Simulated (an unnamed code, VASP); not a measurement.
## Ru: VASP beside the unnamed code

```
Ru
1.0
     2.70595    0.00000    0.00000
    -1.35297    2.34342    0.00000
     0.00000    0.00000    4.25791
Ru
2
Direct
  0.33333 0.66667 0.25000
  0.66667 0.33333 0.75000
```

Alike in both runs: functional r2SCAN; k mesh 13 × 13 × 8; occupations fermi-dirac, width 0.1 eV; no spin polarisation.

The unnamed code relaxed the structure, and its values are those at the end. VASP's run is a single point on that final structure, the one shown.

|  | VASP | unnamed code |
| --- | --- | --- |
| version | VASP 6.6.1 | unnamed code |
| potentials or method | VASP PAW PBE potentials, release 64 (Ru_sv) | plane waves (500 eV) with PAW, scalar-relativistic |
| plane-wave cutoff (eV) | 620 | 500 |
| valence electrons in the cell | 32 | 32 |

```tsv
	VASP	unnamed code	unnamed code less VASP
pressure (GPa)	0.1	0.0	-0.13
```

VASP's potentials were made for PBE, not for r2SCAN. The functional is the same, so the differences come from potentials, cutoffs and numerics.
